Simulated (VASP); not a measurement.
Set up this calculation in VASP 6.6.1, as the native input.

| Property | Result |
| --- | --- |
| Task | single point |
| Functional | PBEsol |
| Potentials or basis | VASP PAW PBE potentials, release 64 (Co, Sn_d) |
| Cutoff | 520 eV |
| k mesh | 12 × 12 × 12 |
| Occupations | gaussian, width 0.15 eV |
| Spin | no spin polarisation |
| Dipole correction | no |
| Further INCAR settings | ALGO = Fast; EDIFF = 1e-06; NBANDS = 44 |

The structure of CoSn lies in POSCAR:

```
CoSn
1.0
    5.2197158240      0.0000000000      0.0000000000
   -2.6098579120      4.5204065041      0.0000000000
    0.0000000000      0.0000000000      4.1684718855
Co Sn
3 3
Direct
    0.0000000000      0.5000000000      0.0041421778
    0.5000000000      0.5000000000      0.0041421778
    0.5000000000      0.0000000000      0.0041421778
    0.6666666667      0.3333333333      0.5041123258
    0.3333333333      0.6666666667      0.5041123258
    0.0000000000      0.0000000000     -0.0143937639
```

This cell differs from its parent crystal: atoms displaced along a vibrational mode.

One way to write it, as run:

INCAR

```
ALGO = Fast
EDIFF = 1E-6
ENCUT = 520
GGA = PS
ISIF = 2
ISMEAR = 0
LASPH = T
LCHARG = F
LREAL = F
LWAVE = F
NBANDS = 44
NELM = 80
PREC = Accurate
SIGMA = 0.15
```

KPOINTS

```
k-points
0
Gamma
  12 12 12
```

Potentials or basis: VASP PAW PBE potentials, release 64 (Co, Sn_d).

Run with:

```console
$ cat potpaw_PBE.64/Co/POTCAR potpaw_PBE.64/Sn_d/POTCAR > POTCAR
$ mpirun -np 1 vasp_std > vasp.out
```

Results of the run:

```
Pressure               : 0.0 GPa
Largest force          : 0.302 eV/Å
Band gap on the k mesh : zero (an odd number of electrons rules out a gap without spin polarisation)
```

Caveat: the cell differs from its parent crystal (atoms displaced along a vibrational mode); the PAW data sets were made with another functional, which shifts forces and pressure a little; spin-orbit coupling is left out, which moves the levels of the heavy elements; the run has no spin polarisation.

Wall time 5 min on 1 thread of AMD EPYC 9R45 (Zen 5) (shared host), peak memory 0.51 GiB.
